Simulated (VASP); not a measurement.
# GdN (P6_3/mmc) in VASP: notebook

GdN is run at these levels: PBE+D3(BJ), PBEsol; tasks: single point.

All numbers are computed with VASP 6.6.1; they aren't measurements. Logs are shortened: lines on timing, memory, paths and dates and some standing lists are left out, and cuts for length are marked.

**1. The cell of the first run**

Symmetry: P6_3/mmc, No. 194, hexagonal system. The conventional cell has a = 3.437 Å, b = 3.437 Å, c = 5.965 Å, α = 90.00°, β = 90.00°, γ = 120.00°. Gd (site symmetry -6m2) has 6 N at 2.48 Å within 3.3 Å. Within 3.3 Å of N (site symmetry -3m) lie 6 Gd at 2.48 Å and 2 N at 2.98 Å.

**2. Single point, PBE+D3(BJ), collinear spin, ferromagnetic start**

INCAR

```
  PREC = Accurate
  ENCUT = 520
  EDIFF = 1E-7
  ISMEAR = 0
  SIGMA = 0.05
  LREAL = F
  LASPH = T
  NELM = 150
  ALGO = Normal
  ISIF = 2
  LWAVE = F
  LCHARG = T
  ISPIN = 2
  MAGMOM = 7 7 0 0
  LORBIT = 11
  LMAXMIX = 6
  GGA = PE
  IVDW = 12
  LELF = T
  LVHAR = T
  NBANDS = 35
```

KPOINTS

```
Automatic mesh
0
Gamma
  10 10 8
```

POSCAR

```
GdN
1.0
    3.4370865006      0.0000000000      0.0000000000
   -1.7185432503      2.9766042245      0.0000000000
    0.0000000000      0.0000000000      5.9650669071
Gd N
2 2
Direct
    0.3333333333      0.6666666667      0.2500000000
    0.6666666667      0.3333333333      0.7500000000
    0.0000000000      0.0000000000      0.0000000000
    0.0000000000      0.0000000000      0.5000000000
```

Potentials or basis: VASP PAW PBE potentials, release 64 (Gd, N).

Command:

```bash
cat potpaw_PBE.64/Gd/POTCAR potpaw_PBE.64/N/POTCAR > POTCAR
mpirun -np 1 vasp_std > vasp.out
```

OUTCAR:

```text
PREC = Accurate
   ENCUT = 520
   EDIFF = 1E-7
   ISMEAR = 0
   LREAL = F
   LASPH = T
   NELM = 150
   ISIF = 2
   ISPIN = 2
   LORBIT = 11
   GGA = PE
   IVDW = 12
 IVDW          = 12

 ion  position               nearest neighbor table
   1  0.333  0.667  0.250-   3 2.48   4 2.48   3 2.48   4 2.48   3 2.48   4 2.48
   2  0.667  0.333  0.750-   3 2.48   4 2.48   3 2.48   4 2.48   3 2.48   4 2.48
   3  0.000  0.000  0.000-   1 2.48   2 2.48   1 2.48   2 2.48   2 2.48   1 2.48
   4  0.000  0.000  0.500-   1 2.48   2 2.48   1 2.48   2 2.48   2 2.48   1 2.48

  LATTYP: Found a hexagonal cell.
 ALAT       =     3.4370865006
 C/A-ratio  =     1.7355009558

  Lattice vectors:

 A1 = (   3.4370865006,   0.0000000000,   0.0000000000)
 A2 = (  -1.7185432503,   2.9766042245,   0.0000000000)
 A3 = (   0.0000000000,   0.0000000000,   5.9650669071)

Analysis of symmetry for initial positions (statically):
=====================================================================
 Subroutine PRICEL returns:
 Original cell was already a primitive cell.

 Routine SETGRP: Setting up the symmetry group for a
 hexagonal supercell.

 Subroutine GETGRP returns: Found 24 space group operations
 (whereof 12 operations were pure point group operations)
 out of a pool of 24 trial point group operations.

The static configuration has the point symmetry D_3d.
 The point group associated with its full space group is D_6h.

Analysis of symmetry for dynamics (positions and initial velocities):
=====================================================================
 Subroutine PRICEL returns:
 Original cell was already a primitive cell.

 Routine SETGRP: Setting up the symmetry group for a
 hexagonal supercell.

 Subroutine GETGRP returns: Found 24 space group operations
 (whereof 12 operations were pure point group operations)
 out of a pool of 24 trial point group operations.

The dynamic configuration has the point symmetry D_3d.
 The point group associated with its full space group is D_6h.

Analysis of structural, dynamic, and magnetic symmetry:
=====================================================================
 Subroutine PRICEL returns:
 Original cell was already a primitive cell.

 Routine SETGRP: Setting up the symmetry group for a
 hexagonal supercell.

 Subroutine GETGRP returns: Found 24 space group operations
 (whereof 12 operations were pure point group operations)
 out of a pool of 24 trial point group operations.

The overall configuration has the point symmetry D_3d.
 The point group associated with its full space group is D_6h.

 Subroutine INISYM returns: Found 24 space group operations
 (whereof 12 operations are pure point group operations),
 and found     1 'primitive' translations

----------------------------------------------------------------------------------------

                                     Primitive cell

  volume of cell :      61.0277

  direct lattice vectors                    reciprocal lattice vectors
     3.437086501  0.000000000  0.000000000     0.290944089  0.167976648  0.000000000
    -1.718543250  2.976604224  0.000000000     0.000000000  0.335953296  0.000000000
     0.000000000  0.000000000  5.965066907     0.000000000  0.000000000  0.167642713

  length of vectors
     3.437086501  3.437086501  5.965066907     0.335953296  0.335953296  0.167642713

  position of ions in fractional coordinates (direct lattice)
     0.333333333  0.666666667  0.250000000
     0.666666667  0.333333333  0.750000000
     0.000000000  0.000000000  0.000000000
     0.000000000  0.000000000  0.500000000

  ion indices of the primitive-cell ions
   primitive index   ion index
                 1           1
                 2           2
                 3           3
                 4           4

----------------------------------------------------------------------------------------

 KPOINTS: Automatic mesh

[... 21 lines left out ...]

 Following reciprocal coordinates:
            Coordinates               Weight
  0.000000  0.000000  0.000000      1.000000
  0.100000  0.000000  0.000000      6.000000
  0.200000  0.000000  0.000000      6.000000
  0.300000  0.000000  0.000000      6.000000
  0.400000  0.000000  0.000000      6.000000
  0.500000  0.000000  0.000000      3.000000
[... 16 lines left out ...]
  0.300000  0.100000  0.125000     24.000000
  0.400000  0.100000  0.125000     24.000000
 [... further k-points ...]
   k-points           NKPTS =     70   k-points in BZ     NKDIM =     70   number of bands    NBANDS=     35
   number of dos      NEDOS =    301   number of ions     NIONS =      4
   total plane-waves  NPLWV =  37632
   dimension x,y,z NGX =    28 NGY =   28 NGZ =   48
   dimension x,y,z NGXF=    56 NGYF=   56 NGZF=   96
   ions per type =               2   2
   NGX,Y,Z   is equivalent  to a cutoff of  13.54, 13.54, 13.38 a.u.
   NGXF,Y,Z  is equivalent  to a cutoff of  27.09, 27.09, 26.76 a.u.
 SYSTEM =  unknown system
   PREC   = accura    normal or accurate (medium, high low for compatibility)
   ISTART =      0    job   : 0-new  1-cont  2-samecut
   ICHARG =      2    charge: 1-file 2-atom 10-const
   ISPIN  =      2    spin polarized calculation?
   LNONCOLLINEAR =      F non collinear calculations
   LSORBIT =      F    spin-orbit coupling
   LASPH  =      T    aspherical Exc in radial PAW
   ENCUT  =  520.0 eV  38.22 Ry    6.18 a.u.   6.39  6.39 11.09*2*pi/ulx,y,z
   NELM   =    150;   NELMIN=  2; NELMDL= -5     # of ELM steps
   EDIFF  = 0.1E-06   stopping-criterion for ELM
   LREAL  =      F    real-space projection
   EDIFFG = 0.1E-05   stopping-criterion for IOM
   NSW    =      0    number of steps for IOM
   IBRION =     -1    ionic relax: 0-MD 1-quasi-New 2-CG
   NFREE  =      0    steps in history (QN), initial steepest desc. (CG)
   ISIF   =      2    stress and relaxation
   ISYM   =      2    0-nonsym 1-usesym 2-fastsym
   POTIM  = 0.5000    time-step for ionic-motion
   TEBEG  =    0.0;   TEEND  =   0.0 temperature during run
   PSTRESS=    0.0 pullay stress
   NELECT =      46.0000    total number of electrons
   NUPDOWN=      -1.0000    fix difference up-down
   EMIN   =  10.00;   EMAX   =-10.00  energy-range for DOS
   EFERMI =   0.00;   METHOD = LEGACY
   ISMEAR =     0;   SIGMA  =   0.05  broadening in eV -4-tet -1-fermi 0-gaus
   EFERMI_NEDOS =   21; number of points for ismear=-14 and -15
   IALGO  =     38    algorithm
   IMIX   =      4    mixing-type and parameters
     AMIX     =   0.40;   BMIX     =  1.00
     AMIX_MAG =   1.60;   BMIX_MAG =  1.00
  volume/ion in A,a.u.               =      15.26       102.96
  Fermi-wavevector in a.u.,A,eV,Ry     =   1.489882  2.815468 30.201502  2.219748
  Thomas-Fermi vector in A             =   2.602734
   LORBIT       =     11    0 simple, 1 ext, 2 COOP (PROOUT), +10 PAW based schemes
   GGA     = PE    functional components
   LHFCALC =     F    Hartree Fock is set to
   AEXX    =    0.0000 exact exchange contribution
   IVDW    =    12    specifies the selected vdW correction
   LEPSILON=     F    determine dielectric tensor
   LRPA    =     F    only Hartree local field effects (RPA)
 spin polarized calculation
 Gauss-broadening in eV      SIGMA  =   0.05
  energy-cutoff  :      520.00
  volume of cell :       61.03
 maximum number of plane-waves:      1662
 NGX is ok and might be reduce to    28

 number of electron      46.0000002 magnetization       9.9437388

 number of electron      46.0000000 magnetization      13.9999797

 Free energy of the ion-electron system (eV)
  ---------------------------------------------------
  ext. energy  EPLUGINS =         0.00000000
  ---------------------------------------------------
  free energy    TOTEN  =       -45.86136731 eV

  energy without entropy =      -45.86085807  energy(sigma->0) =      -45.86111269

 E-fermi :   4.3980     XC(G=0): -11.6467

 val. band max:        4.3217642617   @ k =   0.3000   0.0000   0.0000
 cond. band min:       4.4012250221   @ k =   0.3000   0.0000   0.0000
 fundamental gap:      0.0794607604
 Fermi energy:         4.3979662061

 spin component 1

 k-point     1 :       0.0000    0.0000    0.0000
  band No.  band energies     occupation
      1     -39.7095      1.00000
      2     -39.6328      1.00000
      3     -17.7957      1.00000
      4     -16.7585      1.00000
      5     -16.7585      1.00000
      6     -16.6921      1.00000
[... 901 lines left out ...]
     34       9.8526      0.00000
     35      10.6622      0.00000

 [... further k-points ...]

 spin component 2

 k-point     1 :       0.0000    0.0000    0.0000
  band No.  band energies     occupation
      1     -36.6152      1.00000
      2     -36.5145      1.00000
      3     -15.9500      1.00000
      4     -14.5141      1.00000
      5     -14.5141      1.00000
      6     -14.4555      1.00000
[... 901 lines left out ...]
     34      10.8481      0.00000
     35      11.6531      0.00000

 [... further k-points ...]

------------------------ aborting loop because EDIFF is reached ----------------------------------------

 Edisp (eV)   -1.54759

 E8    (eV) :    -0.7272

  FORCE on cell =-STRESS in cart. coord.  units (eV):
  Direction    XX          YY          ZZ          XY          YZ          ZX
  --------------------------------------------------------------------------------------
  -------------------------------------------------------------------------------------
  Total      -1.57687    -1.57687    -1.50406     0.00000     0.00000     0.00000
  in kB     -41.39789   -41.39789   -39.48658     0.00000     0.00000     0.00000
  external pressure =      -40.76 kB  Pullay stress =        0.00 kB

 VOLUME and BASIS-vectors are now :
 -----------------------------------------------------------------------------
  energy-cutoff  :      520.00
  volume of cell :       61.03
      direct lattice vectors                 reciprocal lattice vectors
     3.437086501  0.000000000  0.000000000     0.290944089  0.167976648  0.000000000
    -1.718543250  2.976604224  0.000000000     0.000000000  0.335953296  0.000000000
     0.000000000  0.000000000  5.965066907     0.000000000  0.000000000  0.167642713

 POSITION                                       TOTAL-FORCE (eV/Angst)
 -----------------------------------------------------------------------------------
     -0.00000      1.98440      1.49127         0.000000     -0.000000      0.000000
      1.71854      0.99220      4.47380        -0.000000      0.000000      0.000000
      0.00000      0.00000      0.00000         0.000000      0.000000      0.000000
      0.00000      0.00000      2.98253         0.000000      0.000000      0.000000
 -----------------------------------------------------------------------------------
    total drift:                               -0.000000      0.000000     -0.000000

  FREE ENERGIE OF THE ION-ELECTRON SYSTEM (eV)
  ---------------------------------------------------
  free  energy   TOTEN  =       -47.4089561165 eV

  energy  without entropy=      -47.4084468733  energy(sigma->0) =      -47.40870149

 total charge

# of ion       s       p       d       f       tot
--------------------------------------------------
    1        2.037   5.647   0.560   7.008  15.251
    2        2.037   5.647   0.560   7.008  15.251
    3        1.249   2.389   0.000   0.000   3.638
    4        1.249   2.389   0.000   0.000   3.638
--------------------------------------------------
tot          6.572  16.071   1.120  14.015  37.778

 magnetization (x)

# of ion       s       p       d       f       tot
--------------------------------------------------
    1       -0.004  -0.078   0.082   6.794   6.795
    2       -0.004  -0.078   0.082   6.794   6.795
    3       -0.006  -0.069   0.000   0.000  -0.075
    4       -0.006  -0.069   0.000   0.000  -0.075
--------------------------------------------------
tot         -0.020  -0.294   0.165  13.588  13.439
```

Run time: 23 min. Hardware: 1 thread of Intel Xeon 6975P-C (Granite Rapids), shared host; peak memory 0.43 GiB.

Results:

```
Free energy                                           : -47.4090 eV
Pressure                                              : -4.1 GPa
Band gap on the k mesh                                : zero (filled and empty bands overlap)
Net moment                                            : 14.00 μB per cell
Site moments                                          : Gd +6.79; N -0.07 μB
Valence electrons inside the program's atomic spheres : Gd 15.25; N 3.64
Dispersion energy per atom                            : -0.387 eV
```

Stress tensor (GPa, compression positive):
```
-4.14  0.00  0.00
 0.00 -4.14  0.00
 0.00  0.00 -3.95
```

Caveat: the cell stands under tension; spin-orbit coupling is left out, which moves the levels of the heavy elements; semilocal functionals describe open f shells poorly, which spoils levels, moments and volumes.

(Continued in part 2 of 2.)

The gap in the log of VASP goes by the Fermi energy; the results here count the filled bands.